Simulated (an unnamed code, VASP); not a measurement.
# Sb: VASP beside the unnamed code

```
Sb
1.0
    -2.44030    2.44030    2.44030
     2.44030   -2.44030    2.44030
     2.44030    2.44030   -2.44030
Sb
1
Direct
  0.00000 0.00000 0.00000
```

Alike in both runs: task relaxation of cell and atoms; functional r2SCAN; k mesh 5 × 5 × 5; no spin polarisation.

|  | VASP | unnamed code |
| --- | --- | --- |
| version | VASP 6.6.1 | unnamed code |
| potentials or method | VASP PAW PBE potentials, release 64 (Sb), cutoff 550 eV | PAW plane waves |
| occupations | fermi-dirac, width 0.1 eV | fermi-dirac |
| valence electrons in the cell | 5 | 15 |

The unnamed code gave:

- gap on the k mesh at the Fermi level, each at its own relaxed structure (eV): none
- relaxed volume (Å³/atom): 26.64
- relaxed cell length with the largest relative difference (Å): 3.259

**Question.** Which values does VASP return?

**Answer.** gap on the k mesh at the Fermi level, each at its own relaxed structure (eV): none; relaxed volume (Å³/atom): 26.60; relaxed cell length with the largest relative difference (Å): 3.257.

VASP's potentials were made for PBE, not for r2SCAN. A gap of «none» marks a metal or a gap that the smearing closes. VASP's potentials hold 5 valence electrons a cell and the unnamed code's 15, so a difference there can come from the potentials and not from the codes.

The k mesh is coarse, so the values compare programs but aren't converged. Spin-orbit coupling is off throughout. Noted on VASP's run: the volume moved by over 15 %.
